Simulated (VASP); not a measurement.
# AgCl in VASP: further runs

The runs below take AgCl through electric field gradients, with LDA.

All numbers are computed with VASP 6.6.1; they aren't measurements. Logs are shortened: lines on timing, memory, paths and dates and some standing lists are left out, and cuts for length are marked.

## 1. The cell of the first run

It takes space group I4/mmm (No. 139, tetragonal). The conventional cell has a = 3.843 Å, b = 3.843 Å, c = 5.546 Å, α = 90.00°, β = 90.00°, γ = 90.00°. Ag (site symmetry 4/mmm) has 6 Cl at 2.72 to 2.77 Å within 3.6 Å. Cl (site symmetry 4/mmm) has 6 Ag at 2.72 to 2.77 Å within 3.6 Å.

## 2. Electric field gradients, LDA (equal xx and yy strain of -2 %)

The input, INCAR:

```
PREC = Accurate ; ENCUT = 400
EDIFF = 1E-8 ; ISMEAR = -1
SIGMA = 0.02 ; LREAL = F
LASPH = T ; NELM = 120
ALGO = Normal ; ISIF = 2
LWAVE = F ; LCHARG = F
LEFG = T ; NBANDS = 16
GGA_COMPAT = F
```

The input, KPOINTS:

```
Automatic mesh
0
Gamma
  8 8 8
```

The input, POSCAR:

```
AgCl
1.0
    0.0000000000      2.7176870000      2.7731500000
    2.7176870000      0.0000000000      2.7731500000
    2.7176870000      2.7176870000      0.0000000000
Ag Cl
1 1
Direct
    0.5000000000      0.5000000000      0.5000000000
    0.0000000000      0.0000000000      0.0000000000
```

Potentials or basis: VASP PAW LDA potentials, release 64 (Ag, Cl).

Launch:

```sh
$ cat potpaw_LDA.64/Ag/POTCAR potpaw_LDA.64/Cl/POTCAR > POTCAR
$ mpirun -np 1 vasp_std > vasp.out
```

OUTCAR:

```text
PREC = Accurate
   ENCUT = 400
   EDIFF = 1E-8
   ISMEAR = -1
   LREAL = F
   LASPH = T
   NELM = 120
   ISIF = 2

 ion  position               nearest neighbor table
   1  0.500  0.500  0.500-   2 2.72   2 2.72   2 2.72   2 2.72   2 2.77   2 2.77
   2  0.000  0.000  0.000-   1 2.72   1 2.72   1 2.72   1 2.72   1 2.77   1 2.77

  LATTYP: Found a body centered tetragonal cell.
 ALAT       =     3.8433898137
 C/A-ratio  =     1.4430750636

  Lattice vectors:

 A1 = (  -2.7176870000,   0.0000000000,   2.7731500000)
 A2 = (   2.7176870000,   0.0000000000,   2.7731500000)
 A3 = (   0.0000000000,   2.7176870000,  -2.7731500000)

Analysis of symmetry for initial positions (statically):
=====================================================================
 Subroutine PRICEL returns:
 Original cell was already a primitive cell.

 Routine SETGRP: Setting up the symmetry group for a
 body centered tetragonal supercell.

 Subroutine GETGRP returns: Found 16 space group operations
 (whereof 16 operations were pure point group operations)
 out of a pool of 16 trial point group operations.

The static configuration has the point symmetry D_4h.

Analysis of symmetry for dynamics (positions and initial velocities):
=====================================================================
 Subroutine PRICEL returns:
 Original cell was already a primitive cell.

 Routine SETGRP: Setting up the symmetry group for a
 body centered tetragonal supercell.

 Subroutine GETGRP returns: Found 16 space group operations
 (whereof 16 operations were pure point group operations)
 out of a pool of 16 trial point group operations.

The dynamic configuration has the point symmetry D_4h.

 Subroutine INISYM returns: Found 16 space group operations
 (whereof 16 operations are pure point group operations),
 and found     1 'primitive' translations

----------------------------------------------------------------------------------------

                                     Primitive cell

  volume of cell :      40.9640

  direct lattice vectors                    reciprocal lattice vectors
     0.000000000  2.717687000  2.773150000    -0.183979980  0.183979980  0.180300380
     2.717687000  0.000000000  2.773150000     0.183979980 -0.183979980  0.180300380
[... 117 lines left out ...]
  energy-cutoff  :      400.00
  volume of cell :       40.96
 maximum number of plane-waves:       757
 NGX is ok and might be reduce to    28

 number of electron      18.0000001 magnetization

 Free energy of the ion-electron system (eV)
  ---------------------------------------------------
  ext. energy  EPLUGINS =         0.00000000
  ---------------------------------------------------
  free energy    TOTEN  =        -6.76043163 eV

  energy without entropy =       -6.76043163  energy(sigma->0) =       -6.76043163

 E-fermi :   4.4805     XC(G=0): -10.6438

 val. band max:        4.1761057228   @ k =   0.5000   0.0000   0.0000
 cond. band min:       4.7511614441   @ k =   0.0000   0.0000   0.0000
 fundamental gap:      0.5750557213
 Fermi energy:         4.4804963229

 k-point     1 :       0.0000    0.0000    0.0000
  band No.  band energies     occupation
      1     -11.2204      2.00000
      2       1.3741      2.00000
      3       1.4316      2.00000
      4       1.4316      2.00000
      5       1.4495      2.00000
      6       1.4569      2.00000
[... 433 lines left out ...]
      3      -0.1569      2.00000
      4       0.0457      2.00000
      5       1.6027      2.00000
      6       1.7960      2.00000
[... 8 lines left out ...]
     15      17.8656      0.00000
     16      18.0566      0.00000

 [... further k-points ...]
[... 5 lines left out ...]
  --------------------------------------------------------------------------------------
  -------------------------------------------------------------------------------------
  Total       -0.9848088     -0.9848088     -1.0790456      0.0000000      0.0000000      0.0000000
  in kB      -38.5176917    -38.5176917    -42.2034697      0.0000000      0.0000000      0.0000000
  external PRESSURE =     -39.7462844 kB  Pullay stress =       0.0000000 kB

 VOLUME and BASIS-vectors are now :
 -----------------------------------------------------------------------------
  energy-cutoff  :      400.00
  volume of cell :       40.96
      direct lattice vectors                 reciprocal lattice vectors
     0.000000000  2.717687000  2.773150000    -0.183979980  0.183979980  0.180300380
     2.717687000  0.000000000  2.773150000     0.183979980 -0.183979980  0.180300380
     2.717687000  2.717687000  0.000000000     0.183979980  0.183979980 -0.180300380

 POSITION                                       TOTAL-FORCE (eV/Angst)
 -----------------------------------------------------------------------------------
      2.71769      2.71769      2.77315         0.000000     -0.000000      0.000000
      0.00000      0.00000      0.00000        -0.000000      0.000000      0.000000
 -----------------------------------------------------------------------------------
    total drift:                                0.000000      0.000000      0.000000

  FREE ENERGIE OF THE ION-ELECTRON SYSTEM (eV)
  ---------------------------------------------------
  free  energy   TOTEN  =        -6.7604316345 eV

  energy  without entropy=       -6.7604316312  energy(sigma->0) =       -6.76043163

 Electric field gradients (V/A^2)
---------------------------------------------------------------------
 ion       V_xx      V_yy      V_zz      V_xy      V_xz      V_yz
---------------------------------------------------------------------
   1      -6.423    -6.423    12.845     0.001     0.000     0.000
   2       5.045     5.045   -10.090    -0.001    -0.001    -0.001
---------------------------------------------------------------------

 Electric field gradients after diagonalization (V/A^2)
 (convention: |V_zz| > |V_xx| > |V_yy|)
----------------------------------------------------------------------
 ion       V_xx      V_yy      V_zz     asymmetry (V_yy - V_xx)/ V_zz
----------------------------------------------------------------------
   1      -6.423    -6.422    12.845       0.000
   2       5.046     5.044   -10.090       0.000
----------------------------------------------------------------------

           NMR quadrupolar parameters

 Cq : quadrupolar parameter    Cq=e*Q*V_zz/h
 eta: asymmetry parameters     (V_yy - V_xx)/ V_zz
 Q  : nuclear electric quadrupole moment in mb (millibarn)
----------------------------------------------------------------------
 ion       Cq(MHz)       eta       Q (mb)
----------------------------------------------------------------------
   1       0.031       0.000       1.000
   2      -0.024       0.000       1.000
----------------------------------------------------------------------
```

stdout:

```text
POSCAR found type information on POSCAR AgCl
 POSCAR found :  2 types and       2 ions
 scaLAPACK will be used
 LDA part: xc-table for (Slater(with rela. corr.)+CA(PZ))
 , standard interpolation
 POSCAR, INCAR and KPOINTS ok, starting setup
 FFT: planning ... GRIDC
 FFT: planning ... GRID_SOFT
 FFT: planning ... GRID
 WAVECAR not read
 entering main loop
ion   1

ion   2
```

It took 28 s on 1 thread of Intel Xeon Platinum 8259CL at 2.50GHz (Skylake/Cascade Lake), shared host; peak memory 0.15 GiB.

What came out:

| Quantity | Value |
| --- | --- |
| Free energy | -6.7604 eV |
| Pressure | -4.0 GPa |
| Band gap on the k mesh | 0.58 eV (least direct gap 3.07 eV) |
| Largest electric field gradient by atom | Ag +12.8; Cl -10.1 V/Å² |

Levels at points of the mesh, in eV from the valence-band top:
| k point | band 7 | band 8 | band 9 | band 10 | band 11 | band 12 |
| --- | --- | --- | --- | --- | --- | --- |
| (0.00, 0.00, 0.00) | -2.56 | -2.56 | -2.49 | 0.58 | 10.63 | 10.68 |
| (0.50, 0.00, 0.00) | -2.00 | -0.13 | 0.00 | 3.79 | 6.50 | 7.21 |
| (0.50, 0.50, 0.00) | -2.21 | -2.21 | -2.10 | 2.01 | 7.82 | 8.32 |
| (0.50, 0.00, 0.50) | -2.22 | -2.20 | -2.09 | 1.98 | 7.69 | 8.52 |

Electric field gradients, principal values (V/Å²):
| atom | least | middle | greatest (by size) |
| --- | --- | --- | --- |
| 1 Ag | -6.422 | -6.423 | 12.845 |
| 2 Cl | 5.044 | 5.046 | -10.090 |

Caveat: the cell differs from its parent crystal (equal xx and yy strain of -2 %); the cell stands under tension; semilocal functionals underestimate gaps, and a narrow one can read as zero; without QUAD_EFG the Cq values of the log hold for a quadrupole moment of 1 mb, not for the nuclei. A k mesh can miss the band edges.

## 3. Electric field gradients, LDA (equal xx and yy strain of +3 %)

The input, INCAR:

```
  ALGO = Normal
  EDIFF = 1E-8
  ENCUT = 400
  GGA = CA
  GGA_COMPAT = False
  ISIF = 2
  ISMEAR = -1
  LASPH = True
  LCHARG = False
  LEFG = True
  LREAL = False
  LWAVE = False
  NBANDS = 16
  NELM = 120
  PREC = Accurate
  SIGMA = 0.02
```

The input, KPOINTS:

```
k-points
0
Gamma
  8 8 8
```

The input, POSCAR:

```
AgCl
1.0
    0.0000000000      2.8563445000      2.7731500000
    2.8563445000      0.0000000000      2.7731500000
    2.8563445000      2.8563445000      0.0000000000
Ag Cl
1 1
Direct
    0.5000000000      0.5000000000      0.5000000000
    0.0000000000      0.0000000000      0.0000000000
```

Potentials or basis: VASP PAW LDA potentials, release 64 (Ag, Cl).

Launch:

```sh
$ cat potpaw_LDA.64/Ag/POTCAR potpaw_LDA.64/Cl/POTCAR > POTCAR
$ mpirun -np 1 vasp_std > vasp.out
```

OUTCAR:

```text
EDIFF = 1E-8
   ENCUT = 400
   GGA = CA
   ISIF = 2
   ISMEAR = -1
   LASPH = True
   LREAL = False
   NELM = 120
   PREC = Accurate

 ion  position               nearest neighbor table
   1  0.500  0.500  0.500-   2 2.77   2 2.77   2 2.86   2 2.86   2 2.86   2 2.86
   2  0.000  0.000  0.000-   1 2.77   1 2.77   1 2.86   1 2.86   1 2.86   1 2.86

  LATTYP: Found a body centered tetragonal cell.
 ALAT       =     4.0394811307
 C/A-ratio  =     1.3730228761

  Lattice vectors:

 A1 = (   0.0000000000,  -2.8563445000,  -2.7731500000)
 A2 = (   0.0000000000,   2.8563445000,  -2.7731500000)
 A3 = (   2.8563445000,   0.0000000000,   2.7731500000)

Analysis of symmetry for initial positions (statically):
=====================================================================
 Subroutine PRICEL returns:
 Original cell was already a primitive cell.

 Routine SETGRP: Setting up the symmetry group for a
 body centered tetragonal supercell.

[... 645 lines left out ...]
      direct lattice vectors                 reciprocal lattice vectors
     0.000000000  2.856344500  2.773150000    -0.175048913  0.175048913  0.180300380
     2.856344500  0.000000000  2.773150000     0.175048913 -0.175048913  0.180300380
     2.856344500  2.856344500  0.000000000     0.175048913  0.175048913 -0.180300380

 POSITION                                       TOTAL-FORCE (eV/Angst)
 -----------------------------------------------------------------------------------
      2.85634      2.85634      2.77315        -0.000000      0.000000      0.000000
      0.00000      0.00000      0.00000         0.000000     -0.000000      0.000000
 -----------------------------------------------------------------------------------
    total drift:                                0.000000      0.000000      0.000000

  FREE ENERGIE OF THE ION-ELECTRON SYSTEM (eV)
  ---------------------------------------------------
  free  energy   TOTEN  =        -6.6066664797 eV

  energy  without entropy=       -6.6066664771  energy(sigma->0) =       -6.60666648

 Electric field gradients (V/A^2)
---------------------------------------------------------------------
 ion       V_xx      V_yy      V_zz      V_xy      V_xz      V_yz
---------------------------------------------------------------------
   1       7.785     7.785   -15.569    -0.001    -0.002    -0.002
   2      -7.902    -7.902    15.805    -0.000    -0.001    -0.001
---------------------------------------------------------------------

 Electric field gradients after diagonalization (V/A^2)
 (convention: |V_zz| > |V_xx| > |V_yy|)
----------------------------------------------------------------------
 ion       V_xx      V_yy      V_zz     asymmetry (V_yy - V_xx)/ V_zz
----------------------------------------------------------------------
   1       7.785     7.784   -15.569       0.000
   2      -7.903    -7.902    15.805       0.000
----------------------------------------------------------------------

           NMR quadrupolar parameters

 Cq : quadrupolar parameter    Cq=e*Q*V_zz/h
 eta: asymmetry parameters     (V_yy - V_xx)/ V_zz
 Q  : nuclear electric quadrupole moment in mb (millibarn)
----------------------------------------------------------------------
 ion       Cq(MHz)       eta       Q (mb)
----------------------------------------------------------------------
   1      -0.038       0.000       1.000
   2       0.038       0.000       1.000
----------------------------------------------------------------------
```

Run time: 26 s. Hardware: 1 thread of Intel Xeon Platinum 8259CL at 2.50GHz (Skylake/Cascade Lake), shared host; peak memory 0.15 GiB.

Results:

* Free energy: -6.6067 eV
* Pressure: -7.6 GPa
* Band gap on the k mesh: 0.58 eV (least direct gap 2.70 eV)
* Largest electric field gradient by atom: Ag -15.6; Cl +15.8 V/Å²

Levels at points of the mesh, in eV from the valence-band top:
```csv
k point,band 5,band 6,band 7,band 8,band 9,band 10,band 11,band 12,band 13,band 14
"(0.00, 0.00, 0.00)",-2.34,-2.34,-2.22,-2.12,-2.12,0.58,10.65,10.65,10.73,12.03
"(0.50, 0.00, 0.00)",-2.06,-2.04,-1.75,-0.16,0.00,4.03,5.96,7.32,7.61,12.98
"(0.50, 0.50, 0.00)",-2.65,-2.15,-1.95,-1.95,-1.89,2.12,7.72,8.30,10.70,10.70
"(0.50, 0.00, 0.50)",-2.68,-2.19,-1.95,-1.94,-1.90,2.13,7.90,8.01,10.70,11.14
```

Electric field gradients, principal values (V/Å²):
```
atom   least  middle  greatest (by size)
1 Ag   7.784   7.785             -15.569
2 Cl  -7.902  -7.903              15.805
```

Caveat: the cell differs from its parent crystal (equal xx and yy strain of +3 %); the cell stands under tension; semilocal functionals underestimate gaps, and a narrow one can read as zero; without QUAD_EFG the Cq values of the log hold for a quadrupole moment of 1 mb, not for the nuclei.

[end of part 1 of 4]
